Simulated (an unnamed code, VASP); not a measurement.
Two plane-wave programs on Ta3N4

File INCAR:

```
ALGO     = Normal         # electronic algorithm
EDIFF    = 1E-7           # SCF threshold, eV
EDIFFG   = -0.01          # ionic threshold
ENCUT    = 600            # plane-wave cutoff, eV
GGA      = PE             # functional
GGA_COMPAT= F            
IBRION   = 2              # ionic algorithm
ISIF     = 3              # what is computed and relaxed
ISMEAR   = 0              # smearing method
LASPH    = T              # aspherical terms in the spheres
LCHARG   = F              # write CHGCAR
LREAL    = F              # projectors in reciprocal space
LWAVE    = F              # write WAVECAR
NELM     = 120            # most SCF steps
NELMIN   = 4            
NSW      = 80             # ionic steps
PREC     = Accurate       # precision mode
SIGMA    = 0.1            # smearing width, eV
```

The input KPOINTS:

```
k-points
0
Gamma
  10 10 10
```

Contents of POSCAR:

```
Ta3N4
1.0
    4.4000000000      0.0000000000      0.0000000000
    0.0000000000      4.4000000000      0.0000000000
    0.0000000000      0.0000000000      4.4000000000
Ta N
3 4
Direct
    0.0000000000      0.5000000000      0.5000000000
    0.5000000000      0.0000000000      0.5000000000
    0.5000000000      0.5000000000      0.0000000000
    0.5000000000      0.5000000000      0.5000000000
    0.5000000000      0.0000000000      0.0000000000
    0.0000000000      0.5000000000      0.0000000000
    0.0000000000      0.0000000000      0.5000000000
```

Input for the unnamed code:

```yaml
crystal:
  lattice:
    - [4.4, 0.0, 0.0]
    - [0.0, 4.4, 0.0]
    - [0.0, 0.0, 4.4]
  atoms:
    - { symbol: Ta, position: [0.0, 0.5, 0.5] }
    - { symbol: Ta, position: [0.5, 0.0, 0.5] }
    - { symbol: Ta, position: [0.5, 0.5, 0.0] }
    - { symbol: "N", position: [0.5, 0.5, 0.5] }
    - { symbol: "N", position: [0.5, 0.0, 0.0] }
    - { symbol: "N", position: [0.0, 0.5, 0.0] }
    - { symbol: "N", position: [0.0, 0.0, 0.5] }
scf:
  occupations: { method: gaussian, width: 0.1 }
output:
  forces: true
  stress: false
  eigenvalues: true
hamiltonian:
  xc: pbe
kpoints:
  mp_grid: { grid: [10, 10, 10] }
relax:
  f_tol: 0.01
  max_steps: 60
  cell: { stress_tol: 0.05 }
```

Alike in both runs: task relaxation of cell and atoms; functional PBE; k mesh 10 × 10 × 10; occupations gaussian, width 0.1 eV; no spin polarisation.

|  | VASP | unnamed code |
| --- | --- | --- |
| version | VASP 6.6.1 | unnamed code |
| potentials or method | VASP PAW PBE potentials, release 64 (Ta_pv, N) | scalar-relativistic, plane waves, PAW |
| plane-wave cutoff (eV) | 600 | 420 |
| valence electrons in the cell | 53 | 59 |

|  | VASP | unnamed code | unnamed code less VASP |
| --- | --- | --- | --- |
| gap on the k mesh at the Fermi level, each at its own relaxed structure (eV) | none | none | - |
| relaxed volume (Å³/atom) | 11.35 | 11.33 | -0.018 |
| relaxed length of the cell vector where the two differ most in proportion (Å) | 4.299 | 4.296 | -0.0023 |

A gap of «none» marks a metal or a gap that the smearing closes. VASP's potentials hold 53 valence electrons a cell and the unnamed code's 59, so a difference there can come from the potentials and not from the codes.

Spin-orbit coupling is off throughout.

How long it took:

|  | unnamed code | VASP |
| --- | --- | --- |
| wall time | 24 s | not given |
| run on | 4 threads | 1 core |
| processor | Arm Neoverse V1 | virtual AMD Turin |
| launch command | `dft run input.yaml --threads 4 --pin off --max-ram 10240MiB --backend cpu --events-out ev --progress --plain --runs-dir out` | `mpirun -np 1 vasp_std > vasp.out` |

Each run was timed once on a host shared with other jobs, which can slow it. The unnamed code's time covers its whole relaxation, of 8 steps. The unnamed code was a development build.
